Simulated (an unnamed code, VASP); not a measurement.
Two plane-wave programs on Cs

Contents of POSCAR:

```
Cs
1.0
    5.5081496320      0.0000000000      0.0000000000
   -2.7540748160      4.7701975091      0.0000000000
    0.0000000000      0.0000000000      9.0682801942
Cs
2
Direct
    0.3333333333      0.6666666667      0.2500000000
    0.6666666667      0.3333333333      0.7500000000
```

INCAR.step1

```
PREC = Accurate ; ENCUT = 520
ISMEAR = -1 ; SIGMA = 0.1
LREAL = F ; LASPH = T
NELM = 60 ; NBANDS = 16
GGA = PE ; ALGO = Normal
EDIFF = 1E-4 ; LWAVE = T
LCHARG = F
```

INCAR.step2

```
PREC = Accurate ; ENCUT = 520
EDIFF = 1E-6 ; ISMEAR = -1
SIGMA = 0.1 ; LREAL = F
LASPH = T ; NELM = 60
ALGO = Normal ; ISIF = 2
LWAVE = F ; LCHARG = F
METAGGA = R2SCAN ; LMIXTAU = T
NBANDS = 16 ; ISTART = 1
```

File KPOINTS:

```
regular mesh
0
Gamma
  8 8 4
```

Input for the unnamed code:

```yaml
crystal:
  lattice:
    - [5.508149632, 0.0, 0.0]
    - [-2.754074816, 4.7701975091, 0.0]
    - [0.0, 0.0, 9.0682801942]
  atoms:
    - { symbol: Cs, position: [0.3333333333, 0.6666666667, 0.25] }
    - { symbol: Cs, position: [0.6666666667, 0.3333333333, 0.75] }
hamiltonian:
  xc: r2scan
  pseudopotentials:
    kind: paw
    paw:
      Cs: "pseudopotentials/Cs.paw"
basis:
  ecutwfc: 500
  fft_grid_basis: typed
kpoints:
  mp_grid: { grid: [8, 8, 4], shift: [0, 0, 0] }
magnetization:
  spin_polarized: false
scf:
  occupations: { method: fermi_dirac, width: 0.1 }
  lower_state_search: "off"
output:
  stress: true
  write_density: true
  write_potential: true
  elf: true
  volumetric_format: npy
```

Alike in both runs: task single point; functional r2SCAN; k mesh 8 × 8 × 4; occupations fermi-dirac, width 0.1 eV; no spin polarisation.

|  | VASP | unnamed code |
| --- | --- | --- |
| version | VASP 6.6.1 | unnamed code |
| potentials or method | VASP PAW PBE potentials, release 64 (Cs_sv) | plane waves (500 eV) with PAW, scalar-relativistic |
| plane-wave cutoff (eV) | 520 | 500 |
| valence electrons in the cell | 18 | 18 |

```csv
,VASP,unnamed code,unnamed code less VASP
pressure (GPa),0.1,0.1,+0.03
```

VASP's potentials were made for PBE, not for r2SCAN. The functional is the same, so the differences come from potentials, cutoffs and numerics.

Neither program's run includes spin-orbit coupling.

How long it took:

|  | unnamed code | VASP |
| --- | --- | --- |
| wall time | 37 s | not given |
| run on | 1 thread | 1 core |
| processor | Intel Xeon Platinum 8259CL (Skylake/Cascade Lake) | virtual AMD Turin |
| launch command | `dft run input.yaml --threads 1 --pin off --max-ram 3584MiB --backend cpu --events-out ev --progress --plain --runs-dir out` | `mpirun -np 1 vasp_std > vasp.out` |

Each run was timed once on a shared host, so it is rough. A run may also have computed things that aren't shown. The unnamed code was a development build. These times show the scale of the cost.
